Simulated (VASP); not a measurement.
Input of a VASP 6.6.1 run:

The input INCAR:

```
ALGO = Normal ; DIPOL = 0.5 0.5 0.500
EDIFF = 1E-6 ; ENCUT = 400
GGA = PE ; GGA_COMPAT = False
IDIPOL = 3 ; ISIF = 2
ISMEAR = 0 ; IVDW = 12
LASPH = True ; LCHARG = False
LDIPOL = True ; LREAL = False
LWAVE = False ; NBANDS = 20
NELM = 120 ; NELMDL = -8
PREC = Accurate ; SIGMA = 0.02
```

The input KPOINTS:

```
k-points
0
Gamma
  9 9 1
```

Contents of POSCAR:

```
Te2W
1.0
    3.3340000000      0.0000000000      0.0000000000
   -1.6670000000      2.8873286962      0.0000000000
    0.0000000000      0.0000000000     32.0000000000
W Te
1 2
Direct
    0.0000000000      0.0000000000      0.5000000000
    0.3333333333      0.6666666667      0.5557656250
    0.3333333333      0.6666666667      0.4442343750
```

Potentials or basis: VASP PAW PBE potentials, release 64 (W_sv, Te).

Run with:

```console
$ cat potpaw_PBE.64/W_sv/POTCAR potpaw_PBE.64/Te/POTCAR > POTCAR
$ mpirun -np 1 vasp_std > vasp.out
```

(1) Estimate the largest force.

(2) Predict the band gap on the k mesh.

(3) What does it give for the dispersion energy per atom?

## Answers

(1) 1.995 eV/Å.

(2) 1.51 eV (least direct gap 1.65 eV).

(3) -0.436 eV.

Caveat: spin-orbit coupling is left out, which moves the levels of the heavy elements.

Cost: the PBE+D3(BJ) single point behind this (3 atoms in its input) took 3.1 min on one MPI rank of Intel Xeon 8481C. The host was shared with other jobs.
